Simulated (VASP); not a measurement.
Input of a VASP 6.6.1 run:

POSCAR

```
CoO
1.0
    1.4354055585      0.8287317856      2.3440498282
   -1.4354055585      0.8287317856      2.3440498282
    0.0000000000     -1.6574635712      2.3440498282
Co O
1 1
Direct
    0.0000000000      0.0000000000      0.0000000000
    0.5000000000      0.5000000000      0.5000000000
```

File INCAR.step1:

```
PREC = Accurate
ENCUT = 770
ISMEAR = 0
SIGMA = 0.02
LREAL = F
LASPH = T
NELM = 120
NBANDS = 18
GGA = PE
ALGO = Normal
EDIFF = 1E-5
LWAVE = T
LCHARG = F
GGA_COMPAT = F
```

The input INCAR.step2:

```
PREC = Accurate
ENCUT = 770
EDIFF = 1E-6
ISMEAR = 0
SIGMA = 0.02
LREAL = F
LASPH = T
NELM = 120
ALGO = Normal
ISIF = 2
LWAVE = F
LCHARG = F
METAGGA = R2SCAN
LMIXTAU = T
NBANDS = 18
ISTART = 1
GGA_COMPAT = F
```

File KPOINTS:

```
regular mesh
0
Gamma
  12 12 12
```

Potentials or basis: VASP PAW PBE potentials, release 64 (Co_sv, O).

Launch:

```sh
$ cat potpaw_PBE.64/Co_sv/POTCAR potpaw_PBE.64/O/POTCAR > POTCAR
$ cp INCAR.step1 INCAR
$ mpirun -np 1 vasp_std > vasp.out
$ cp INCAR.step2 INCAR
$ mpirun -np 1 vasp_std > vasp.out
```

Problem. What does it give for the pressure?

Solution. -0.8 GPa.

Problem. What does it give for the band gap on the k mesh?

Solution. Zero (an odd number of electrons rules out a gap without spin polarisation).

Caveat: the PAW data sets were made with another functional, which shifts forces and pressure a little; an odd number of electrons without spin polarisation forces a metal; a magnetic or distorted state may lie lower; the run has no spin polarisation; semilocal functionals often make such compounds metallic where correlation or magnetic order opens a gap, which also shifts bond lengths. With open d or f shells a metallic result of r2SCAN can be an artefact of self-interaction; +U or a hybrid may open a gap.

Timing: the r2SCAN single point behind this (2 atoms in its input) took 6.9 min of wall time on one MPI rank of Intel Xeon Platinum 8259CL (Skylake/Cascade Lake). The host was shared, so the time is rough.
